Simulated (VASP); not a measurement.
# AlN in VASP: notebook, part 2 of 2

VASP 6.6.1. Earlier steps stand in the parts before.

## Step 5: Single point, PBE+D3(BJ)

Input file INCAR:

```
SYSTEM = AlN
PREC = Accurate
ENCUT = 520
EDIFF = 1E-6
ISMEAR = 0
SIGMA = 0.05
LREAL = .False.
LASPH = .True.
NELM = 120
ALGO = Normal
ISIF = 2
LWAVE = .False.
LCHARG = .False.
LDIPOL = .True.
IDIPOL = 3
DIPOL = 0.5 0.5 0.365
GGA = PE
IVDW = 12
NBANDS = 16
GGA_COMPAT = .False.
NELMDL = -8
```

Input file KPOINTS:

```
Automatic mesh
0
Gamma
  9 9 1
  0 0 0
```

Input file POSCAR:

```
AlN
1.0
    3.1210849907      0.0000000000      0.0000000000
   -1.5605424954      2.7029388893      0.0000000000
    0.0000000000      0.0000000000     17.5000000000
Al N
2 2
Direct
    0.3333333333      0.6666666667      0.2571428571
    0.4444444444      0.5555555556      0.4725714286
    0.6666666667      0.3333333333      0.2571428571
    0.1111111111      0.8888888889      0.4725714286
```

Potentials or basis: VASP PAW PBE potentials, release 64 (Al, N).

Launch:

```sh
> cat potpaw_PBE.64/Al/POTCAR potpaw_PBE.64/N/POTCAR > POTCAR
> mpirun -np 1 vasp_std > vasp.out
```

OUTCAR:

```text
SYSTEM = AlN
   PREC = Accurate
   ENCUT = 520
   EDIFF = 1E-6
   ISMEAR = 0
   LREAL = .False.
   LASPH = .True.
   NELM = 120
   ISIF = 2
   GGA = PE
   IVDW = 12
   NELMDL = -8
 IVDW          = 12

 ion  position               nearest neighbor table
   1  0.333  0.667  0.257-   3 1.80   3 1.80   3 1.80
   2  0.444  0.556  0.473-   4 1.80   4 1.80   4 1.80
   3  0.667  0.333  0.257-   1 1.80   1 1.80   1 1.80
   4  0.111  0.889  0.473-   2 1.80   2 1.80   2 1.80

  LATTYP: Found a hexagonal cell.
 ALAT       =     3.1210849907
 C/A-ratio  =     5.6070244970

  Lattice vectors:

 A1 = (   3.1210849907,   0.0000000000,   0.0000000000)
 A2 = (  -1.5605424954,   2.7029388893,   0.0000000000)
 A3 = (   0.0000000000,   0.0000000000,  17.5000000000)

Analysis of symmetry for initial positions (statically):
=====================================================================
 Subroutine PRICEL returns:
 Original cell was already a primitive cell.

 Routine SETGRP: Setting up the symmetry group for a
 hexagonal supercell.

 Subroutine GETGRP returns: Found  4 space group operations
 (whereof  2 operations were pure point group operations)
 out of a pool of 24 trial point group operations.

The static configuration has the point symmetry C_1h.
 The point group associated with its full space group is C_2h.

Analysis of symmetry for dynamics (positions and initial velocities):
=====================================================================
 Subroutine PRICEL returns:
 Original cell was already a primitive cell.

 Routine SETGRP: Setting up the symmetry group for a
 hexagonal supercell.

 Subroutine GETGRP returns: Found  4 space group operations
 (whereof  2 operations were pure point group operations)
 out of a pool of 24 trial point group operations.

The dynamic configuration has the point symmetry C_1h.
 The point group associated with its full space group is C_2h.

 Subroutine INISYM returns: Found  4 space group operations
 (whereof  2 operations are pure point group operations),
 and found     1 'primitive' translations

----------------------------------------------------------------------------------------

                                     Primitive cell

  volume of cell :     147.6318

  direct lattice vectors                    reciprocal lattice vectors
     3.121084991  0.000000000  0.000000000     0.320401400  0.184983834  0.000000000
    -1.560542495  2.702938889  0.000000000     0.000000000  0.369967669  0.000000000
     0.000000000  0.000000000 17.500000000     0.000000000  0.000000000  0.057142857

  length of vectors
     3.121084991  3.121084991 17.500000000     0.369967669  0.369967669  0.057142857

  position of ions in fractional coordinates (direct lattice)
     0.333333333  0.666666667  0.257142857
     0.444444444  0.555555556  0.472571429
     0.666666667  0.333333333  0.257142857
     0.111111111  0.888888889  0.472571429

  ion indices of the primitive-cell ions
   primitive index   ion index
                 1           1
                 2           2
                 3           3
                 4           4

[... 50 lines left out ...]
 -0.222222 -0.444444  0.000000      4.000000
  0.444444  0.333333  0.000000      4.000000
   k-points           NKPTS =     25   k-points in BZ     NKDIM =     25   number of bands    NBANDS=     16
   number of dos      NEDOS =    301   number of ions     NIONS =      4
   total plane-waves  NPLWV =  80640
   dimension x,y,z NGX =    24 NGY =   24 NGZ =  140
   dimension x,y,z NGXF=    48 NGYF=   48 NGZF=  280
   ions per type =               2   2
   NGX,Y,Z   is equivalent  to a cutoff of  12.78, 12.78, 13.30 a.u.
   NGXF,Y,Z  is equivalent  to a cutoff of  25.57, 25.57, 26.60 a.u.
 SYSTEM =  AlN
   PREC   = accura    normal or accurate (medium, high low for compatibility)
   ISTART =      0    job   : 0-new  1-cont  2-samecut
   ICHARG =      2    charge: 1-file 2-atom 10-const
   ISPIN  =      1    spin polarized calculation?
   LNONCOLLINEAR =      F non collinear calculations
   LSORBIT =      F    spin-orbit coupling
   LASPH  =      T    aspherical Exc in radial PAW
   ENCUT  =  520.0 eV  38.22 Ry    6.18 a.u.   5.80  5.80 32.54*2*pi/ulx,y,z
   NELM   =    120;   NELMIN=  2; NELMDL= -8     # of ELM steps
   EDIFF  = 0.1E-05   stopping-criterion for ELM
   LREAL  =      F    real-space projection
   EDIFFG = 0.1E-04   stopping-criterion for IOM
   NSW    =      0    number of steps for IOM
   IBRION =     -1    ionic relax: 0-MD 1-quasi-New 2-CG
   NFREE  =      0    steps in history (QN), initial steepest desc. (CG)
   ISIF   =      2    stress and relaxation
   ISYM   =      2    0-nonsym 1-usesym 2-fastsym
   POTIM  = 0.5000    time-step for ionic-motion
   TEBEG  =    0.0;   TEEND  =   0.0 temperature during run
   PSTRESS=    0.0 pullay stress
   NELECT =      16.0000    total number of electrons
   NUPDOWN=      -1.0000    fix difference up-down
   EMIN   =  10.00;   EMAX   =-10.00  energy-range for DOS
   EFERMI =   0.00;   METHOD = LEGACY
   ISMEAR =     0;   SIGMA  =   0.05  broadening in eV -4-tet -1-fermi 0-gaus
   EFERMI_NEDOS =   21; number of points for ismear=-14 and -15
   IALGO  =     38    algorithm
   IMIX   =      4    mixing-type and parameters
     AMIX     =   0.40;   BMIX     =  1.00
     AMIX_MAG =   1.60;   BMIX_MAG =  1.00
  volume/ion in A,a.u.               =      36.91       249.07
  Fermi-wavevector in a.u.,A,eV,Ry     =   0.780527  1.474983  8.288984  0.609223
  Thomas-Fermi vector in A             =   1.883857
   LORBIT       =      0    0 simple, 1 ext, 2 COOP (PROOUT), +10 PAW based schemes
   GGA     = PE    functional components
   LHFCALC =     F    Hartree Fock is set to
   AEXX    =    0.0000 exact exchange contribution
   IVDW    =    12    specifies the selected vdW correction
   LEPSILON=     F    determine dielectric tensor
   LRPA    =     F    only Hartree local field effects (RPA)
 non-spin polarized calculation
 Gauss-broadening in eV      SIGMA  =   0.05
  energy-cutoff  :      520.00
  volume of cell :      147.63
 maximum number of plane-waves:      4006
   NGX = 11   NGY = 11   NGZ = 65

 dipolmoment           0.000000      0.000000      0.000060 electrons x Angstroem

 number of electron      15.9999999 magnetization

 dipolmoment           0.000000      0.000000     -0.000000 electrons x Angstroem

 Free energy of the ion-electron system (eV)
  ---------------------------------------------------
  ext. energy  EPLUGINS =         0.00000000
  ---------------------------------------------------
  free energy    TOTEN  =       -27.74781241 eV

  energy without entropy =      -27.74781241  energy(sigma->0) =      -27.74781241

 E-fermi :  -1.8276     XC(G=0):  -4.2582

 val. band max:       -2.0618382384   @ k =   0.3333   0.3333   0.0000
 cond. band min:       0.4193365141   @ k =   0.0000   0.0000   0.0000
 fundamental gap:      2.4811747525
 Fermi energy:        -1.8275735601

 k-point     1 :       0.0000    0.0000    0.0000
  band No.  band energies     occupation
      1     -15.8528      2.00000
      2     -15.7646      2.00000
      3      -4.8860      2.00000
      4      -3.9004      2.00000
      5      -2.8267      2.00000
      6      -2.8251      2.00000
[... 433 lines left out ...]
      3      -6.4806      2.00000
      4      -6.3301      2.00000
      5      -4.8964      2.00000
      6      -4.8553      2.00000
[... 8 lines left out ...]
     15       6.9821      0.00000
     16       7.9150      0.00000

 [... further k-points ...]

------------------------ aborting loop because EDIFF is reached ----------------------------------------

 vacuum level on the upper side and lower side of the slab       (xc-potential included)        -0.139        -0.140

 Edisp (eV)   -0.51427

 E8    (eV) :    -0.2067

  FORCE on cell =-STRESS in cart. coord.  units (eV):
  Direction    XX          YY          ZZ          XY          YZ          ZX
  --------------------------------------------------------------------------------------
  -------------------------------------------------------------------------------------
  Total      -0.17633    -0.05850    -0.32738     0.10204    -0.10041     0.17392
  in kB      -1.91362    -0.63491    -3.55290     1.10740    -1.08971     1.88743
  external pressure =       -2.03 kB  Pullay stress =        0.00 kB

 VOLUME and BASIS-vectors are now :
 -----------------------------------------------------------------------------
  energy-cutoff  :      520.00
  volume of cell :      147.63
      direct lattice vectors                 reciprocal lattice vectors
     3.121084991  0.000000000  0.000000000     0.320401400  0.184983834  0.000000000
    -1.560542495  2.702938889  0.000000000     0.000000000  0.369967669  0.000000000
     0.000000000  0.000000000 17.500000000     0.000000000  0.000000000  0.057142857

 POSITION                                       TOTAL-FORCE (eV/Angst)
 -----------------------------------------------------------------------------------
     -0.00000      1.80196      4.50000        -0.032913      0.019003      0.107976
      0.52018      1.50163      8.27000         0.032913     -0.019003     -0.107976
      1.56054      0.90098      4.50000        -0.013205      0.007624     -0.029099
     -1.04036      2.40261      8.27000         0.013205     -0.007624      0.029099
 -----------------------------------------------------------------------------------
    total drift:                               -0.000002      0.000001     -0.000010

  FREE ENERGIE OF THE ION-ELECTRON SYSTEM (eV)
  ---------------------------------------------------
  free  energy   TOTEN  =       -28.2620857354 eV

  energy  without entropy=      -28.2620857354  energy(sigma->0) =      -28.26208574

 vacuum level on the upper side and lower side of the slab         3.130         3.130
```

Run time: 44 s. Hardware: 1 thread of Intel Xeon 6975P-C (Granite Rapids), shared host; peak memory 0.28 GiB.

What came out:

```
Free energy                : -28.2621 eV
Largest force              : 0.114 eV/Å
Band gap on the k mesh     : 2.48 eV, indirect (least direct gap 3.23 eV)
Dispersion energy per atom : -0.129 eV
```

Forces in eV/Å, atoms in the order of the input:
```
Al  -0.033  0.019  0.108
Al   0.033 -0.019 -0.108
N   -0.013  0.008 -0.029
N    0.013 -0.008  0.029
```

Levels at points of the mesh, in eV from the valence-band top:
```csv
k point,band 6,band 7,band 8,band 9,band 10,band 11
"(0.00, 0.00, 0.00)",-0.76,-0.76,-0.74,2.48,3.85,4.99
```
